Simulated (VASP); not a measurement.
A run of VASP 6.6.1:

File INCAR:

```
PREC = Accurate
ENCUT = 600
EDIFF = 1E-6
ISMEAR = 0
SIGMA = 0.1
LREAL = False
LASPH = True
NELM = 120
ALGO = Normal
ISIF = 2
LWAVE = False
LCHARG = False
GGA = PE
NBANDS = 15
GGA_COMPAT = False
```

File KPOINTS:

```
Automatic mesh
0
Gamma
  24 24 14
```

File POSCAR:

```
IrF
1.0
    2.7060559977      0.0000000000      0.0000000000
   -1.3530279988      2.3435132381      0.0000000000
    0.0000000000      0.0000000000      4.0257368872
Ir F
1 1
Direct
    0.0000000000      0.0000000000      0.5000000000
    0.0000000000      0.0000000000      0.0000000000
```

Potentials or basis: VASP PAW PBE potentials, release 64 (Ir, F).

Run with:

```sh
$ cat potpaw_PBE.64/Ir/POTCAR potpaw_PBE.64/F/POTCAR > POTCAR
$ mpirun -np 1 vasp_std > vasp.out
```

Hardware: 1 thread of Intel Xeon 8481C, on a shared host.

Task: How long does it take, and how much memory?

Result: Wall time 3.7 min on 1 thread of Intel Xeon 8481C, on a shared host, peak memory 0.35 GiB. Counts: scf iterations 13, k points 488.
